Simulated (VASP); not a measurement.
# Fe2O3 (R-3c) in VASP: single point with PBE+U

Aim: the single point of Fe2O3 with PBE+U.

Everything below comes from runs of VASP 6.6.1. Logs are shortened: lines on timing, memory, paths and dates and some standing lists are left out, and cuts for length are marked.

### Step 1. The cell of the first run

The structure is trigonal, space group R-3c (No. 167). The conventional cell has a = 5.104 Å, b = 5.104 Å, c = 13.942 Å, α = 90.00°, β = 90.00°, γ = 120.00°. Within 2.6 Å of Fe (site symmetry 3) lie 6 O at 1.97 to 2.14 Å. O (site symmetry 2) has 4 Fe at 1.97 to 2.14 Å and 12 O at 2.70 to 3.08 Å within 3.1 Å.

### Step 2. Single point, PBE+U, collinear spin, antiferromagnetic start

Input file INCAR:

```
PREC = Accurate ; ENCUT = 700
EDIFF = 1E-6 ; ISMEAR = 0
SIGMA = 0.05 ; LREAL = False
LASPH = True ; NELM = 200
ALGO = Normal ; ISIF = 2
LWAVE = False ; LCHARG = False
ISPIN = 2 ; MAGMOM = 4.19 -4.19 4.19 -4.19 0 0 0 0 0 0
LORBIT = 11 ; LMAXMIX = 4
LDAU = True ; LDAUTYPE = 2
LDAUL = 2 -1 ; LDAUU = 4 0
LDAUJ = 0 0 ; LDAUPRINT = 1
GGA = PE ; NBANDS = 65
GGA_COMPAT = False
```

Input file KPOINTS:

```
Automatic mesh
0
Gamma
  4 4 4
```

Input file POSCAR:

```
Fe2O3
1.0
    2.5520435661      1.4734230399      4.6474546278
   -2.5520435661      1.4734230399      4.6474546278
    0.0000000000     -2.9468460797      4.6474546278
Fe O
4 6
Direct
    0.3553279765      0.3553279765      0.3553279765
    0.1446720244      0.1446720244      0.1446720244
    0.6446720235      0.6446720235      0.6446720235
    0.8553279756      0.8553279756      0.8553279756
    0.5555685402      0.9444314583      0.2500000015
    0.2500000015      0.5555685402      0.9444314583
    0.9444314583      0.2500000015      0.5555685402
    0.4444314598      0.0555685417      0.7499999985
    0.7499999985      0.4444314598      0.0555685417
    0.0555685417      0.7499999985      0.4444314598
```

Potentials or basis: VASP PAW PBE potentials, release 64 (Fe_sv, O).

On the command line:

```
> cat potpaw_PBE.64/Fe_sv/POTCAR potpaw_PBE.64/O/POTCAR > POTCAR
> mpirun -np 1 vasp_std > vasp.out
```

OUTCAR:

```text
PREC = Accurate
   ENCUT = 700
   EDIFF = 1E-6
   ISMEAR = 0
   LREAL = False
   LASPH = True
   NELM = 200
   ISIF = 2
   ISPIN = 2
   LORBIT = 11
   GGA = PE

 ion  position               nearest neighbor table
   1  0.355  0.355  0.355-   8 1.97  10 1.97   9 1.97   6 2.14   5 2.14   7 2.14
   2  0.145  0.145  0.145-   8 1.97   9 1.97  10 1.97   7 2.14   5 2.14   6 2.14
   3  0.645  0.645  0.645-   5 1.97   7 1.97   6 1.97   9 2.14   8 2.14  10 2.14
   4  0.855  0.855  0.855-   5 1.97   6 1.97   7 1.97  10 2.14   8 2.14   9 2.14
   5  0.556  0.944  0.250-   3 1.97   4 1.97   2 2.14   1 2.14
   6  0.250  0.556  0.944-   3 1.97   4 1.97   2 2.14   1 2.14
   7  0.944  0.250  0.556-   3 1.97   4 1.97   2 2.14   1 2.14
   8  0.444  0.056  0.750-   1 1.97   2 1.97   4 2.14   3 2.14
   9  0.750  0.444  0.056-   1 1.97   2 1.97   4 2.14   3 2.14
  10  0.056  0.750  0.444-   1 1.97   2 1.97   4 2.14   3 2.14

  LATTYP: Found a trigonal (rhomboedric) cell.
 ALAT       =     5.5029752258
 COS(alpha) =     0.5698587941

  Lattice vectors:

 A1 = (   2.5520435661,   1.4734230399,   4.6474546278)
 A2 = (  -2.5520435661,   1.4734230399,   4.6474546278)
 A3 = (   0.0000000000,  -2.9468460797,   4.6474546278)

Analysis of symmetry for initial positions (statically):
=====================================================================
 Subroutine PRICEL returns:
 Original cell was already a primitive cell.

 Routine SETGRP: Setting up the symmetry group for a
 trigonal (rhombohedral) supercell.

 Subroutine GETGRP returns: Found 12 space group operations
 (whereof  6 operations were pure point group operations)
 out of a pool of 12 trial point group operations.

The static configuration has the point symmetry S_6 .
 The point group associated with its full space group is D_3d.

Analysis of symmetry for dynamics (positions and initial velocities):
=====================================================================
 Subroutine PRICEL returns:
 Original cell was already a primitive cell.

 Routine SETGRP: Setting up the symmetry group for a
 trigonal (rhombohedral) supercell.

 Subroutine GETGRP returns: Found 12 space group operations
 (whereof  6 operations were pure point group operations)
 out of a pool of 12 trial point group operations.

The dynamic configuration has the point symmetry S_6 .
 The point group associated with its full space group is D_3d.

Analysis of structural, dynamic, and magnetic symmetry:
=====================================================================
 Subroutine PRICEL returns:
 Original cell was already a primitive cell.

 Routine SETGRP: Setting up the symmetry group for a
 trigonal (rhombohedral) supercell.

 Subroutine GETGRP returns: Found 12 space group operations
 (whereof  6 operations were pure point group operations)
 out of a pool of 12 trial point group operations.

The overall configuration has the point symmetry S_6 .
 The point group associated with its full space group is D_3d.

 Subroutine INISYM returns: Found 12 space group operations
 (whereof  6 operations are pure point group operations),
 and found     1 'primitive' translations

----------------------------------------------------------------------------------------

                                     Primitive cell

  volume of cell :     104.8533

  direct lattice vectors                    reciprocal lattice vectors
     2.552043566  1.473423040  4.647454628     0.195921420  0.113115285  0.071723849
[... 112 lines left out ...]
  Fermi-wavevector in a.u.,A,eV,Ry     =   1.611440  3.045180 35.330784  2.596739
  Thomas-Fermi vector in A             =   2.706830
   LORBIT       =     11    0 simple, 1 ext, 2 COOP (PROOUT), +10 PAW based schemes
 LDA+U is selected, type is set to LDAUTYPE =  2
   angular momentum for each species LDAUL =     2   -1
   U (eV)           for each species LDAUU =   4.0  0.0
   J (eV)           for each species LDAUJ =   0.0  0.0
   GGA     = PE    functional components
   LHFCALC =     F    Hartree Fock is set to
   AEXX    =    0.0000 exact exchange contribution
   IVDW    =     0    specifies the selected vdW correction
   LEPSILON=     F    determine dielectric tensor
   LRPA    =     F    only Hartree local field effects (RPA)
 spin polarized calculation
 Gauss-broadening in eV      SIGMA  =   0.05
  energy-cutoff  :      700.00
  volume of cell :      104.85
 maximum number of plane-waves:      4434
   NGX = 23   NGY = 23   NGZ = 23

 number of electron     100.0000000 magnetization       0.0000000

atom =   1  type =  1  l = 2

 onsite density matrix

spin component  1
[... 116 lines left out ...]
  o =  0.0720  v = -0.0000 -0.0000  1.0000 -0.0000  0.0000  0.0000  0.0000  0.0000  0.0000  0.0000      0.0000  0.0000  0.0000  0.0000  0.0000  0.0000  0.0000  0.0000  0.0000  0.0000
  o =  0.0726  v =  0.5507  0.5131  0.0000 -0.3610  0.5506  0.0000  0.0000  0.0000  0.0000  0.0000      0.0000  0.0000  0.0000  0.0000  0.0000  0.0000  0.0000  0.0000  0.0000  0.0000
  o =  0.0726  v =  0.5506  0.3610  0.0000  0.5131 -0.5507  0.0000  0.0000  0.0000  0.0000  0.0000      0.0000  0.0000  0.0000  0.0000  0.0000  0.0000  0.0000  0.0000  0.0000  0.0000
  o =  0.1968  v = -0.5326  0.5807 -0.0000  0.5188  0.3316  0.0000  0.0000  0.0000  0.0000  0.0000      0.0000  0.0000  0.0000  0.0000  0.0000  0.0000  0.0000  0.0000  0.0000  0.0000
  o =  0.1968  v =  0.3316 -0.5188 -0.0000  0.5807  0.5326  0.0000  0.0000  0.0000  0.0000  0.0000      0.0000  0.0000  0.0000  0.0000  0.0000  0.0000  0.0000  0.0000  0.0000  0.0000
  o =  0.9198  v =  0.0000  0.0000  0.0000  0.0000  0.0000 -0.5778 -0.4504 -0.0000  0.3237 -0.5988      0.0000  0.0000  0.0000  0.0000  0.0000  0.0000  0.0000  0.0000  0.0000  0.0000
  o =  0.9198  v =  0.0000  0.0000  0.0000  0.0000  0.0000 -0.5988 -0.3237  0.0000 -0.4504  0.5778      0.0000  0.0000  0.0000  0.0000  0.0000  0.0000  0.0000  0.0000  0.0000  0.0000
  o =  0.9213  v =  0.0000  0.0000  0.0000  0.0000  0.0000  0.0000  0.0000  1.0000  0.0000 -0.0000      0.0000  0.0000  0.0000  0.0000  0.0000  0.0000  0.0000  0.0000  0.0000  0.0000
  o =  0.9384  v =  0.0000  0.0000  0.0000  0.0000  0.0000 -0.4805  0.6347  0.0000  0.5381  0.2771      0.0000  0.0000  0.0000  0.0000  0.0000  0.0000  0.0000  0.0000  0.0000  0.0000
  o =  0.9384  v =  0.0000  0.0000  0.0000  0.0000  0.0000  0.2771 -0.5381 -0.0000  0.6347  0.4805      0.0000  0.0000  0.0000  0.0000  0.0000  0.0000  0.0000  0.0000  0.0000  0.0000

 number of electron     100.0000003 magnetization      -0.0000000

 Free energy of the ion-electron system (eV)
  ---------------------------------------------------
  ext. energy  EPLUGINS =         0.00000000
  ---------------------------------------------------
  free energy    TOTEN  =       -68.11201591 eV

  energy without entropy =      -68.11201591  energy(sigma->0) =      -68.11201591

 E-fermi :   6.2092     XC(G=0): -11.6813

 val. band max:        5.8797219899   @ k =  -0.2500   0.2500   0.0000
 cond. band min:       8.0351654069   @ k =  -0.2500   0.2500   0.2500
 fundamental gap:      2.1554434170
 Fermi energy:         6.2091959660

 spin component 1

 k-point     1 :       0.0000    0.0000    0.0000
  band No.  band energies     occupation
      1     -84.8138      1.00000
      2     -84.8108      1.00000
      3     -79.8593      1.00000
      4     -79.8556      1.00000
      5     -50.8059      1.00000
      6     -50.8033      1.00000
[... 834 lines left out ...]
     61      13.1871      0.00000
     62      13.3684      0.00000
 Fermi energy:         6.2091959660

 spin component 2

 k-point     1 :       0.0000    0.0000    0.0000
  band No.  band energies     occupation
      1     -84.8138      1.00000
      2     -84.8108      1.00000
      3     -79.8593      1.00000
      4     -79.8556      1.00000
      5     -50.8059      1.00000
      6     -50.8033      1.00000
[... 834 lines left out ...]
     61      13.1871      0.00000
     62      13.3684      0.00000
 [bands above 62 left out]

------------------------ aborting loop because EDIFF is reached ----------------------------------------

  FORCE on cell =-STRESS in cart. coord.  units (eV):
  Direction    XX          YY          ZZ          XY          YZ          ZX
  --------------------------------------------------------------------------------------
  -------------------------------------------------------------------------------------
  Total       -1.5136429     -1.5136429     -1.3000266      0.0000000     -0.0000000      0.0000000
  in kB      -23.1287445    -23.1287445    -19.8646475      0.0000000     -0.0000000      0.0000000
  external PRESSURE =     -22.0407122 kB  Pullay stress =       0.0000000 kB

 VOLUME and BASIS-vectors are now :
 -----------------------------------------------------------------------------
  energy-cutoff  :      700.00
  volume of cell :      104.85
      direct lattice vectors                 reciprocal lattice vectors
     2.552043566  1.473423040  4.647454628     0.195921420  0.113115285  0.071723849
    -2.552043566  1.473423040  4.647454628    -0.195921420  0.113115285  0.071723849
     0.000000000 -2.946846080  4.647454628     0.000000000 -0.226230569  0.071723849

 POSITION                                       TOTAL-FORCE (eV/Angst)
 -----------------------------------------------------------------------------------
      0.00000      0.00000      4.95411         0.000000     -0.000000     -0.057953
      0.00000      0.00000      2.01707         0.000000      0.000000      0.057953
      0.00000      0.00000      8.98825         0.000000      0.000000      0.057953
      0.00000      0.00000     11.92529         0.000000     -0.000000     -0.057953
     -0.99240      1.47342      8.13305         0.022882      0.000000     -0.000000
     -0.77982     -1.59615      8.13305        -0.011441      0.019816     -0.000000
      1.77222      0.12273      8.13305        -0.011441     -0.019816     -0.000000
      0.99240     -1.47342      5.80932        -0.022882      0.000000     -0.000000
      0.77982      1.59615      5.80932         0.011441     -0.019816     -0.000000
     -1.77222     -0.12273      5.80932         0.011441      0.019816     -0.000000
 -----------------------------------------------------------------------------------
    total drift:                                0.000000      0.000000      0.000126

  FREE ENERGIE OF THE ION-ELECTRON SYSTEM (eV)
  ---------------------------------------------------
  free  energy   TOTEN  =       -68.1120159085 eV

  energy  without entropy=      -68.1120159085  energy(sigma->0) =      -68.11201591

 total charge

# of ion       s       p       d       tot
------------------------------------------
    1        2.138   6.034   5.228  13.400
    2        2.138   6.034   5.228  13.400
    3        2.138   6.034   5.228  13.400
    4        2.138   6.034   5.228  13.400
    5        1.559   3.467   0.000   5.026
    6        1.559   3.467   0.000   5.026
    7        1.559   3.467   0.000   5.026
    8        1.559   3.467   0.000   5.026
    9        1.559   3.467   0.000   5.026
   10        1.559   3.467   0.000   5.026
--------------------------------------------------
tot         17.906  44.936  20.911  83.753

 magnetization (x)

# of ion       s       p       d       tot
------------------------------------------
    1        0.011   0.012   4.018   4.040
    2       -0.011  -0.012  -4.018  -4.040
    3        0.011   0.012   4.018   4.040
    4       -0.011  -0.012  -4.018  -4.040
    5        0.000   0.000   0.000   0.000
    6        0.000   0.000   0.000   0.000
    7        0.000   0.000   0.000   0.000
    8        0.000   0.000   0.000   0.000
    9        0.000   0.000   0.000   0.000
   10        0.000   0.000   0.000   0.000
--------------------------------------------------
tot          0.000   0.000   0.000   0.000
```

It took 10 min on 1 thread of Intel Xeon Platinum 8259CL at 2.50GHz (Skylake/Cascade Lake), shared host; peak memory 0.51 GiB.

Results:

- Free energy: -68.1120 eV
- Pressure: -2.2 GPa
- Largest force: 0.058 eV/Å
- Band gap on the k mesh: 2.16 eV (least direct gap 2.19 eV)
- Net moment: 0.00 μB per cell
- Site moments: Fe +4.04, -4.04 (each value once); O +0.00 μB
- Valence electrons inside the program's atomic spheres: Fe 13.40; O 5.03

Forces on the atoms (eV/Å):
```
Fe   0.000  0.000 -0.058
Fe   0.000  0.000  0.058
Fe   0.000  0.000  0.058
Fe   0.000  0.000 -0.058
O    0.023  0.000  0.000
O   -0.011  0.020  0.000
O   -0.011 -0.020  0.000
O   -0.023  0.000  0.000
O    0.011 -0.020  0.000
O    0.011  0.020  0.000
```

Eigenvalues of the final occupation matrices:
| site | spin | trace | eigenvalues |
| --- | --- | --- | --- |
| site 1 d | 1 | 4.64 | 0.92 0.92 0.92 0.94 0.94 |
| site 1 d | 2 | 0.61 | 0.07 0.07 0.07 0.20 0.20 |
| site 2 d | 1 | 0.61 | 0.07 0.07 0.07 0.20 0.20 |
| site 2 d | 2 | 4.64 | 0.92 0.92 0.92 0.94 0.94 |
| site 3 d | 1 | 4.64 | 0.92 0.92 0.92 0.94 0.94 |
| site 3 d | 2 | 0.61 | 0.07 0.07 0.07 0.20 0.20 |
| site 4 d | 1 | 0.61 | 0.07 0.07 0.07 0.20 0.20 |
| site 4 d | 2 | 4.64 | 0.92 0.92 0.92 0.94 0.94 |

A k mesh can miss the band edges. The state reached can hang on the start; a lower one may exist.
